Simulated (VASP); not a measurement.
## PrW2I2: relaxation of cell and atoms with PBE

The system is PrW2I2.

```
CELL_PARAMETERS angstrom
0.00000 3.20705 6.96248
3.17454 0.00000 6.96248
3.17454 3.20705 0.00000
ATOMIC_POSITIONS crystal
Pr 0.00000 0.00000 0.00000
W 0.36320 0.36320 0.63680
W 0.63680 0.63680 0.36320
I 0.75000 0.75000 0.75000
I 0.25000 0.25000 0.25000
```

The cell was generated, and may not be a known phase.

```
Program                : VASP 6.6.1
Task                   : relaxation of cell and atoms
Functional             : PBE
Potentials or basis    : VASP PAW PBE potentials, release 64 (Pr_3, W_sv, I), 4f in core
Cutoff                 : 500 eV
k mesh                 : 4 × 4 × 4
Occupations            : gaussian, width 0.2 eV
Spin                   : no spin polarisation
Dipole correction      : no
Further INCAR settings : ALGO = Normal; EDIFF = 1e-07; IBRION = 2; EDIFFG = -0.08; NSW = 36; ISIF = 3
```

```yaml
Relaxed_volume: 25.11 Å³/atom
Relaxed_cell: a = 6.203 Å, b = 6.193 Å, c = 4.955 Å, α = 66.54°, β = 66.34°, γ = 47.13°
Space_group_after_relaxing_to_0.1_Å: I4/mmm (No. 139)
Energy_gained_by_relaxing: 787.5 meV/atom
Ionic_steps: 25
Pressure_after_relaxing: -0.1 GPa
Largest_force_after_relaxing: 0.052 eV/Å
Band_gap_on_the_k_mesh: zero (an odd number of electrons rules out a gap without spin polarisation)
```

Forces on the atoms (eV/Å):
```
Pr   0.000  0.000  0.000
W    0.000  0.000  0.052
W    0.000  0.000 -0.052
I    0.000  0.000  0.000
I    0.000  0.000  0.000
```

Stress tensor (GPa, compression positive):
```
 0.18  0.00  0.00
 0.00 -0.17  0.00
 0.00  0.00 -0.32
```

Step by step:
```
step  energy change (eV)  largest force (eV/Å)  pressure (GPa)  volume (Å³)
   1              0.0000                1.2879           -3.71       141.77
   2             -0.7256                2.2932            1.87       128.50
   3             -1.2638                3.8516           23.16       106.25
   4             -1.2850                3.7298           15.87       111.62
   5             -1.4165                3.6929           16.54       110.80
   6             -1.7809                3.5024           19.11       108.27
   7             -2.0391                0.8204           27.57       103.04
   8             -2.0730                1.9058           24.76       104.43
   9             -2.4298                1.3284           21.85       106.00
  10             -3.1916                0.4154           15.20       110.73
  11             -3.4155                4.8853            9.32       120.28
  12             -3.5332                3.0801           10.31       116.99
  13             -3.7546                1.7598            6.58       119.66
  14             -3.9078                0.3522           -0.09       125.67
  15             -3.9103                0.1767            0.51       125.04
  16             -3.9103                0.1298            0.67       124.87
  17             -3.9164                0.0784            0.48       125.20
  18             -3.9276                0.0771           -0.04       126.17
  19             -3.9202                0.3940           -0.92       128.10
  20             -3.9295                0.1749           -0.33       126.77
  21             -3.9311                0.1743           -0.26       126.59
  22             -3.9347                0.1696           -0.03       126.05
  23             -3.9361                0.1485            0.48       124.97
  24             -3.9366                0.1580            0.31       125.32
  25             -3.9374                0.0521           -0.10       125.55
```

Final structure:
```yaml
crystal:
  lattice:
    - [0.00000, 3.51255, 5.11266]
    - [3.49553, 0.00000, 5.11266]
    - [3.49553, 3.51255, 0.00000]
  atoms:
    - { symbol: Pr, position: [0.00000, 0.00000, 0.00000] }
    - { symbol: W, position: [0.38465, 0.38465, 0.61535] }
    - { symbol: W, position: [0.61535, 0.61535, 0.38465] }
    - { symbol: I, position: [0.75000, 0.75000, 0.75000] }
    - { symbol: I, position: [0.25000, 0.25000, 0.25000] }
```

Levels at points of the mesh, in eV from the Fermi level:
```csv
k point,band 24,band 25,band 26,band 27,band 28,band 29
"(0.00, 0.00, 0.00)",-0.92,-0.91,-0.35,0.08,1.20,1.32
"(0.50, 0.00, 0.00)",-0.86,-0.69,-0.48,-0.39,0.47,1.11
"(0.50, 0.50, 0.00)",-1.26,-1.14,-0.99,0.28,0.29,0.45
"(0.50, 0.00, 0.50)",-2.08,-0.83,-0.61,0.74,0.75,0.83
"(0.00, 0.50, 0.50)",-2.09,-0.83,-0.58,0.75,0.77,0.87
```

It took 23 min on 1 thread of Intel(R) Xeon(R) 6975P-C (Granite Rapids) (shared host), peak memory 0.43 GiB.

Caveat: the k points lie up to 0.35 Å⁻¹ apart in the final cell, too coarse for converged energies and pressures of a metal; a cell axis changed by over 15 % at a fixed basis, so the end point is rough; spin-orbit coupling is left out, which moves the levels of the heavy elements; the 4f electrons are frozen in the core, so they carry no moment and show no levels; the run has no spin polarisation; the relaxation stopped at a loose force limit of 0.08 eV/Å, so its end isn't a converged minimum. Spin polarisation is off, so any magnetic state and its effect on volume and gap are missing.
